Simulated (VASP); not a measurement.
# W4C in VASP: further runs

The runs below take W4C through single point, with PBE.

Program: VASP 6.6.1. These are calculated values, not measurements. Logs are shortened: lines on timing, memory, paths and dates and some standing lists are left out, and cuts for length are marked.

## 1. The cell of the first run

The cell holds a slab with vacuum, 5 atoms: a = 3.184 Å, b = 3.184 Å, c = 20.143 Å, α = 90.00°, β = 90.00°, γ = 90.00°.

## 2. Single point, PBE

Contents of INCAR:

```
SYSTEM = W4C
PREC = Accurate ; ENCUT = 520
EDIFF = 1E-7 ; ISMEAR = 0
SIGMA = 0.1 ; LREAL = .FALSE.
LASPH = .TRUE. ; NELM = 60
ALGO = Normal ; ISIF = 2
LWAVE = .FALSE. ; LCHARG = .FALSE.
LDIPOL = .TRUE. ; IDIPOL = 3
DIPOL = 0.5 0.5 0.353 ; GGA = PE
NBANDS = 38
```

Contents of KPOINTS:

```
regular mesh
0
G
  8 8 1
  0 0 0
```

Contents of POSCAR:

```
W4C
1.0
    3.1836991688      0.0000000000      0.0000000000
    0.0000000000      3.1836991688      0.0000000000
    0.0000000000      0.0000000000     20.1425775749
W C
4 1
Direct
    0.5000000000      0.5000000000      0.1985843165
    0.0000000000      0.0000000000      0.2776134069
    0.5000000000      0.5000000000      0.3599451800
    0.0000000000      0.0000000000      0.4290700901
    0.0000000000      0.3750000000      0.4987521480
```

Potentials or basis: VASP PAW PBE potentials, release 64 (W_sv, C).

The run is started by

```bash
> cat potpaw_PBE.64/W_sv/POTCAR potpaw_PBE.64/C/POTCAR > POTCAR
> mpirun -np 1 vasp_std > vasp.out
```

OUTCAR:

```text
SYSTEM = W4C
   PREC = Accurate
   ENCUT = 520
   EDIFF = 1E-7
   ISMEAR = 0
   LREAL = .FALSE.
   LASPH = .TRUE.
   NELM = 60
   ISIF = 2
   GGA = PE

 ion  position               nearest neighbor table
   1  0.500  0.500  0.199-   2 2.76   2 2.76   2 2.76   2 2.76   3 3.25
   2  0.000  0.000  0.278-   1 2.76   1 2.76   1 2.76   1 2.76   3 2.80   3 2.80   3 2.80   3 2.80
                             4 3.05
   3  0.500  0.500  0.360-   4 2.65   4 2.65   4 2.65   4 2.65   2 2.80   2 2.80   2 2.80   2 2.80
                             1 3.25
   4  0.000  0.000  0.429-   5 1.84   5 2.44   3 2.65   3 2.65   3 2.65   3 2.65   2 3.05
   5  0.000  0.375  0.499-   4 1.84   4 2.44

  LATTYP: Found a simple tetragonal cell.
 ALAT       =     3.1836991688
 C/A-ratio  =     6.3267841925

  Lattice vectors:

 A1 = (   3.1836991688,   0.0000000000,   0.0000000000)
 A2 = (   0.0000000000,   3.1836991688,   0.0000000000)
 A3 = (   0.0000000000,   0.0000000000,  20.1425775749)

Analysis of symmetry for initial positions (statically):
=====================================================================
 Subroutine PRICEL returns:
 Original cell was already a primitive cell.

 Routine SETGRP: Setting up the symmetry group for a
 simple tetragonal supercell.

 Subroutine GETGRP returns: Found  2 space group operations
 (whereof  2 operations were pure point group operations)
 out of a pool of 16 trial point group operations.

The static configuration has the point symmetry C_1h.

Analysis of symmetry for dynamics (positions and initial velocities):
=====================================================================
 Subroutine PRICEL returns:
 Original cell was already a primitive cell.

 Routine SETGRP: Setting up the symmetry group for a
 simple tetragonal supercell.

 Subroutine GETGRP returns: Found  2 space group operations
 (whereof  2 operations were pure point group operations)
 out of a pool of 16 trial point group operations.

The dynamic configuration has the point symmetry C_1h.

 Subroutine INISYM returns: Found  2 space group operations
 (whereof  2 operations are pure point group operations),
 and found     1 'primitive' translations

----------------------------------------------------------------------------------------

                                     Primitive cell

  volume of cell :     204.1640

  direct lattice vectors                    reciprocal lattice vectors
     3.183699169  0.000000000  0.000000000     0.314100029  0.000000000  0.000000000
     0.000000000  3.183699169  0.000000000     0.000000000  0.314100029  0.000000000
     0.000000000  0.000000000 20.142577575     0.000000000  0.000000000  0.049646079

  length of vectors
     3.183699169  3.183699169 20.142577575     0.314100029  0.314100029  0.049646079

  position of ions in fractional coordinates (direct lattice)
     0.500000000  0.500000000  0.198584317
     0.000000000  0.000000000  0.277613407
     0.500000000  0.500000000  0.359945180
     0.000000000  0.000000000  0.429070090
     0.000000000  0.375000000  0.498752148

  ion indices of the primitive-cell ions
   primitive index   ion index
                 1           1
                 2           2
                 3           3
                 4           4
                 5           5

----------------------------------------------------------------------------------------

 KPOINTS: regular mesh

Automatic generation of k-mesh.
 Grid dimensions read from file:
 generate k-points for:    8    8    1

 Generating k-lattice:

  Cartesian coordinates                     Fractional coordinates (reciprocal lattice)
     0.039262504  0.000000000  0.000000000     0.125000000  0.000000000  0.000000000
     0.000000000  0.039262504  0.000000000     0.000000000  0.125000000  0.000000000
     0.000000000  0.000000000  0.049646079     0.000000000  0.000000000  1.000000000

  Length of vectors
     0.039262504  0.039262504  0.049646079

  Shift w.r.t. Gamma in fractional coordinates (k-lattice)
     0.000000000  0.000000000  0.000000000

 Subroutine IBZKPT returns following result:
 ===========================================

 Found     25 irreducible k-points:

 Following reciprocal coordinates:
            Coordinates               Weight
  0.000000  0.000000  0.000000      1.000000
  0.125000  0.000000  0.000000      2.000000
  0.000000  0.125000  0.000000      2.000000
  0.250000  0.000000  0.000000      2.000000
  0.000000  0.250000  0.000000      2.000000
  0.375000  0.000000  0.000000      2.000000
[... 16 lines left out ...]
  0.500000  0.375000  0.000000      2.000000
 -0.375000  0.500000  0.000000      2.000000
   k-points           NKPTS =     25   k-points in BZ     NKDIM =     25   number of bands    NBANDS=     38
   number of dos      NEDOS =    301   number of ions     NIONS =      5
   total plane-waves  NPLWV =  86400
   dimension x,y,z NGX =    24 NGY =   24 NGZ =  150
   dimension x,y,z NGXF=    48 NGYF=   48 NGZF=  300
   ions per type =               4   1
   NGX,Y,Z   is equivalent  to a cutoff of  12.53, 12.53, 12.38 a.u.
   NGXF,Y,Z  is equivalent  to a cutoff of  25.06, 25.06, 24.76 a.u.
 SYSTEM =  W4C
   PREC   = accura    normal or accurate (medium, high low for compatibility)
   ISTART =      0    job   : 0-new  1-cont  2-samecut
   ICHARG =      2    charge: 1-file 2-atom 10-const
   ISPIN  =      1    spin polarized calculation?
   LNONCOLLINEAR =      F non collinear calculations
   LSORBIT =      F    spin-orbit coupling
   LASPH  =      T    aspherical Exc in radial PAW
   ENCUT  =  520.0 eV  38.22 Ry    6.18 a.u.   5.92  5.92 37.45*2*pi/ulx,y,z
   NELM   =     60;   NELMIN=  2; NELMDL= -5     # of ELM steps
   EDIFF  = 0.1E-06   stopping-criterion for ELM
   LREAL  =      F    real-space projection
   EDIFFG = 0.1E-05   stopping-criterion for IOM
   NSW    =      0    number of steps for IOM
   IBRION =     -1    ionic relax: 0-MD 1-quasi-New 2-CG
   NFREE  =      0    steps in history (QN), initial steepest desc. (CG)
   ISIF   =      2    stress and relaxation
   ISYM   =      2    0-nonsym 1-usesym 2-fastsym
   POTIM  = 0.5000    time-step for ionic-motion
   TEBEG  =    0.0;   TEEND  =   0.0 temperature during run
   PSTRESS=    0.0 pullay stress
   NELECT =      60.0000    total number of electrons
   NUPDOWN=      -1.0000    fix difference up-down
   EMIN   =  10.00;   EMAX   =-10.00  energy-range for DOS
   EFERMI =   0.00;   METHOD = LEGACY
   ISMEAR =     0;   SIGMA  =   0.10  broadening in eV -4-tet -1-fermi 0-gaus
   EFERMI_NEDOS =   21; number of points for ismear=-14 and -15
   IALGO  =     38    algorithm
   IMIX   =      4    mixing-type and parameters
     AMIX     =   0.40;   BMIX     =  1.00
     AMIX_MAG =   1.60;   BMIX_MAG =  1.00
  volume/ion in A,a.u.               =      40.83       275.55
  Fermi-wavevector in a.u.,A,eV,Ry     =   1.088426  2.056827 16.118428  1.184671
  Thomas-Fermi vector in A             =   2.224607
   LORBIT       =      0    0 simple, 1 ext, 2 COOP (PROOUT), +10 PAW based schemes
   GGA     = PE    functional components
   LHFCALC =     F    Hartree Fock is set to
   AEXX    =    0.0000 exact exchange contribution
   IVDW    =     0    specifies the selected vdW correction
   LEPSILON=     F    determine dielectric tensor
   LRPA    =     F    only Hartree local field effects (RPA)
 non-spin polarized calculation
 Gauss-broadening in eV      SIGMA  =   0.10
  energy-cutoff  :      520.00
  volume of cell :      204.16
 maximum number of plane-waves:      5576
   NGX = 11   NGY = 11   NGZ = 75

 dipolmoment           0.000000      0.000000     -0.017319 electrons x Angstroem

 number of electron      59.9999991 magnetization

 dipolmoment           0.000000      0.000000      0.134026 electrons x Angstroem

 Free energy of the ion-electron system (eV)
  ---------------------------------------------------
  ext. energy  EPLUGINS =         0.00000000
  ---------------------------------------------------
  free energy    TOTEN  =       -53.29190736 eV

  energy without entropy =      -53.26398392  energy(sigma->0) =      -53.27794564

 E-fermi :   0.2704     XC(G=0):  -5.8167

 val. band max:        0.2696045588   @ k =   0.0000   0.2500   0.0000
 cond. band min:       0.2854899992   @ k =  -0.1250   0.2500   0.0000
 fundamental gap:      0.0158854404
 Fermi energy:         0.2704134346

 k-point     1 :       0.0000    0.0000    0.0000
  band No.  band energies     occupation
      1     -73.7346      2.00000
      2     -73.6719      2.00000
      3     -73.5700      2.00000
      4     -73.1404      2.00000
      5     -38.1841      2.00000
      6     -38.1307      2.00000
[... 30 lines left out ...]
     37       3.0296      0.00000
     38       3.4851      0.00000

 k-point     2 :       0.1250    0.0000    0.0000
  band No.  band energies     occupation
      1     -73.7282      2.00000
      2     -73.6691      2.00000
      3     -73.5736      2.00000
      4     -73.1414      2.00000
      5     -38.2204      2.00000
      6     -38.1889      2.00000
[... 30 lines left out ...]
     37       2.6836      0.00000
     38       3.3954      0.00000

 k-point     3 :       0.0000    0.1250    0.0000
  band No.  band energies     occupation
      1     -73.7282      2.00000
      2     -73.6691      2.00000
      3     -73.5736      2.00000
      4     -73.1413      2.00000
      5     -38.2372      2.00000
      6     -38.1815      2.00000
[... 30 lines left out ...]
     37       2.5693      0.00000
[... 781 lines left out ...]
 k-point    23 :       0.5000    0.3750    0.0000
  band No.  band energies     occupation
      1     -73.6782      2.00000
      2     -73.6337      2.00000
      3     -73.6056      2.00000
      4     -73.1398      2.00000
      5     -38.4560      2.00000
      6     -38.4047      2.00000
[... 30 lines left out ...]
     37       3.7180      0.00000
     38       3.8392      0.00000

 k-point    24 :      -0.3750    0.5000    0.0000
  band No.  band energies     occupation
      1     -73.6782      2.00000
      2     -73.6337      2.00000
      3     -73.6056      2.00000
      4     -73.1397      2.00000
      5     -38.4376      2.00000
      6     -38.4253      2.00000
[... 30 lines left out ...]
     37       3.4998      0.00000
     38       3.7485      0.00000

 [... further k-points ...]

------------------------ aborting loop because EDIFF is reached ----------------------------------------

 vacuum level on the upper side and lower side of the slab       (xc-potential included)         1.051        -1.334

  FORCE on cell =-STRESS in cart. coord.  units (eV):
  Direction    XX          YY          ZZ          XY          YZ          ZX
  --------------------------------------------------------------------------------------
  -------------------------------------------------------------------------------------
  Total       -1.9904459     -3.9308696     -0.3133666      0.0000000      3.6688731      0.0000000
  in kB      -15.6200303    -30.8475111     -2.4591454      0.0000000     28.7914926      0.0000000
  external PRESSURE =     -16.3088956 kB  Pullay stress =       0.0000000 kB

 VOLUME and BASIS-vectors are now :
 -----------------------------------------------------------------------------
  energy-cutoff  :      520.00
  volume of cell :      204.16
      direct lattice vectors                 reciprocal lattice vectors
     3.183699169  0.000000000  0.000000000     0.314100029  0.000000000  0.000000000
     0.000000000  3.183699169  0.000000000     0.000000000  0.314100029  0.000000000
     0.000000000  0.000000000 20.142577575     0.000000000  0.000000000  0.049646079

 POSITION                                       TOTAL-FORCE (eV/Angst)
 -----------------------------------------------------------------------------------
      1.59185      1.59185      4.00000         0.000000     -0.098975      2.069832
      0.00000      0.00000      5.59185         0.000000      0.217902     -2.147360
      1.59185      1.59185      7.25022         0.000000     -0.142577     -1.910541
      0.00000      0.00000      8.64258         0.000000     -2.595206      1.897228
      0.00000      1.19389     10.04615         0.000000      2.618855      0.090841
 -----------------------------------------------------------------------------------
    total drift:                                0.000000     -0.000037     -0.000226

  FREE ENERGIE OF THE ION-ELECTRON SYSTEM (eV)
  ---------------------------------------------------
  free  energy   TOTEN  =       -53.2919073648 eV

  energy  without entropy=      -53.2639839245  energy(sigma->0) =      -53.27794564

 vacuum level on the upper side and lower side of the slab         6.685         4.239
```

Run time: 2.1 min. Hardware: 1 thread of Intel Xeon 6975P-C (Granite Rapids), shared host; peak memory 0.36 GiB.

Results:

```yaml
Free_energy: -53.2919 eV
Largest_force: 3.215 eV/Å
Band_gap_on_the_k_mesh: zero (bands 30 and 31 overlap by 0.71 eV)
```

Forces in eV/Å, atoms in the order of the input:
```
W    0.000 -0.099  2.070
W    0.000  0.218 -2.147
W    0.000 -0.143 -1.911
W    0.000 -2.595  1.897
C    0.000  2.619  0.091
```

Caveat: spin-orbit coupling is left out, which moves the levels of the heavy elements.

## 3. Single point, PBE

Contents of INCAR:

```
PREC = Accurate
ENCUT = 520
EDIFF = 1E-7
ISMEAR = 0
SIGMA = 0.1
LREAL = F
LASPH = T
NELM = 60
ALGO = Normal
ISIF = 2
LWAVE = F
LCHARG = F
LDIPOL = T
IDIPOL = 3
DIPOL = 0.5 0.5 0.349
GGA = PE
NBANDS = 38
```

Contents of KPOINTS:

```
Automatic mesh
0
Gamma
  8 8 1
```

POSCAR: that of step 2 with these lines changed.

```diff
@@ -12,2 +12,2 @@
     0.0000000000      0.0000000000      0.4290700901
-    0.0000000000      0.3750000000      0.4987521480
+    0.1250000000      0.5000000000      0.4822166260
```

Potentials or basis: VASP PAW PBE potentials, release 64 (W_sv, C).

The run is started by

```bash
> cat potpaw_PBE.64/W_sv/POTCAR potpaw_PBE.64/C/POTCAR > POTCAR
> mpirun -np 1 vasp_std > vasp.out
```

Run time: 2.1 min. Hardware: 1 thread of Intel Xeon 6975P-C (Granite Rapids), shared host; peak memory 0.36 GiB.

Results (log left out):

* Free energy: -54.2905 eV
* Largest force: 2.599 eV/Å
* Band gap on the k mesh: zero (bands 30 and 31 overlap by 1.77 eV)

Forces in eV/Å, atoms in the order of the input:
```
W   -0.100  0.000  2.003
W    0.314  0.000 -1.765
W   -0.909  0.000 -2.434
W   -0.313  0.000  2.141
C    1.008  0.000  0.055
```

Levels at points of the mesh, in eV from the Fermi level:
```csv
k point,band 28,band 29,band 30,band 31,band 32,band 33
"(0.00, 0.00, 0.00)",-0.86,-0.50,-0.30,0.16,0.20,0.65
"(0.50, 0.00, 0.00)",-0.93,-0.55,0.25,0.28,0.70,1.05
"(0.00, 0.50, 0.00)",-0.67,-0.41,-0.16,0.26,0.40,0.98
"(0.50, 0.50, 0.00)",-0.98,-0.01,1.53,1.84,1.99,2.03
```

Caveat: spin-orbit coupling is left out, which moves the levels of the heavy elements.

## 4. Single point, PBE

Contents of INCAR:

```
  PREC = Accurate
  ENCUT = 520
  EDIFF = 1E-6
  ISMEAR = 0
  SIGMA = 0.1
  LREAL = False
  LASPH = True
  NELM = 60
  ALGO = Normal
  ISIF = 2
  LWAVE = False
  LCHARG = False
  LDIPOL = True
  IDIPOL = 3
  DIPOL = 0.5 0.5 0.346
  GGA = PE
  NBANDS = 38
```

Contents of KPOINTS:

```
regular mesh
0
Gamma
  8 8 1
```

POSCAR: that of step 3 with these lines changed.

```diff
@@ -12,2 +12,2 @@
     0.0000000000      0.0000000000      0.4290700901
-    0.1250000000      0.5000000000      0.4822166260
+    0.3750000000      0.5000000000      0.4623938370
```

The run is started by

```bash
> cat potpaw_PBE.64/W_sv/POTCAR potpaw_PBE.64/C/POTCAR > POTCAR
> mpirun -np 1 vasp_std > vasp.out
```

It took 1.8 min on 1 thread of Intel Xeon 6975P-C (Granite Rapids), shared host; peak memory 0.37 GiB.

Results (log left out):

```yaml
Free_energy: -55.5563 eV
Largest_force: 4.873 eV/Å
Band_gap_on_the_k_mesh: zero (bands 30 and 31 overlap by 1.67 eV)
```

Forces on the atoms (eV/Å):
```
W   -0.111  0.000  2.033
W    0.395  0.000 -2.141
W   -0.719  0.000 -4.803
W   -0.426  0.000  4.855
C    0.860  0.000  0.056
```

Levels at points of the mesh, in eV from the Fermi level:
```csv
k point,band 27,band 28,band 29,band 30,band 31,band 32,band 33,band 34
"(0.00, 0.00, 0.00)",-1.22,-0.89,-0.71,-0.37,-0.32,-0.09,0.53,0.98
"(0.50, 0.00, 0.00)",-1.55,-0.82,-0.53,-0.13,0.70,1.05,1.49,1.52
"(0.00, 0.50, 0.00)",-1.57,-0.88,-0.49,-0.28,0.39,0.78,1.47,1.62
"(0.50, 0.50, 0.00)",-1.31,-1.25,-0.94,1.33,1.46,1.85,2.00,2.00
```

Caveat: spin-orbit coupling is left out, which moves the levels of the heavy elements.

## 5. The runs side by side

```csv
cell,gap on the mesh (eV),largest force (eV/Å)
"as given, atomic positions A",none,3.21
"as given, atomic positions B",none,2.60
"as given, atomic positions C",none,4.87
```

Alike in all rows: task single point; level PBE; potentials or basis VASP PAW PBE potentials, release 64 (W_sv, C); no spin polarisation; k mesh 8 × 8 × 1; cutoff (eV) 520; smearing gaussian 0.1 eV.

Caveats: spin-orbit coupling is left out, which moves the levels of the heavy elements.

Total energies depend on the potentials used, so only differences within one code and one set of settings carry meaning.
